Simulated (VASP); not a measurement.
Wanted: the native input for a VASP 6.6.1 run.

```
Task                   : single point
Functional             : PBE
Potentials or basis    : VASP PAW PBE potentials, release 64 (Sn_d, Se)
Cutoff                 : 500 eV
k mesh                 : 2 × 6 × 6
Occupations            : fermi-dirac, width 0.02 eV
Spin                   : no spin polarisation
Dipole correction      : no
Further INCAR settings : ALGO = Normal; EDIFF = 1e-06; NBANDS = 50
```

The structure of SnSe lies in POSCAR:

```
SnSe
1.0
   11.3870801901      0.0000000000      0.0000000000
    0.0000000000      4.0055896119      0.0000000000
    0.0000000000      0.0000000000      4.5474405905
Sn Se
4 4
Direct
    0.6154920993      0.7500000000      0.3875444783
    0.8845079007      0.2500000000      0.8875444783
    0.3845079007      0.2500000000      0.6124555217
    0.1154920993      0.7500000000      0.1124555217
    0.1461178376      0.2500000000      0.5168855902
    0.6461178376      0.2500000000      0.9831144098
    0.3538821624      0.7500000000      0.0168855902
    0.8538821624      0.7500000000      0.4831144098
```

This cell differs from its parent crystal: strain -3.0%.

One way to write it, as run:

INCAR

```
SYSTEM = SnSe
PREC = Accurate ; ENCUT = 500
EDIFF = 1E-6 ; ISMEAR = -1
SIGMA = 0.02 ; LREAL = .FALSE.
LASPH = .TRUE. ; NELM = 120
ALGO = Normal ; ISIF = 2
LWAVE = .FALSE. ; LCHARG = .FALSE.
GGA = PE ; NBANDS = 50
GGA_COMPAT = .FALSE.
```

KPOINTS

```
regular mesh
0
G
  2 6 6
  0 0 0
```

Potentials or basis: VASP PAW PBE potentials, release 64 (Sn_d, Se).

The run is started by

```bash
$ cat potpaw_PBE.64/Sn_d/POTCAR potpaw_PBE.64/Se/POTCAR > POTCAR
$ mpirun -np 1 vasp_std > vasp.out
```

Results of the run:

```yaml
Pressure: 4.3 GPa
Largest_force: 0.252 eV/Å
Band_gap_on_the_k_mesh: 0.42 eV (least direct gap 0.80 eV)
```

Caveat: the cell differs from its parent crystal (strain -3.0%); the cell stands under pressure; semilocal functionals underestimate gaps, and a narrow one can read as zero; spin-orbit coupling is left out, which moves the levels of the heavy elements.

Wall time 3.6 min on 1 thread of Oxide Virtual Turin-like Processor, with other jobs on the host, peak memory 0.39 GiB.
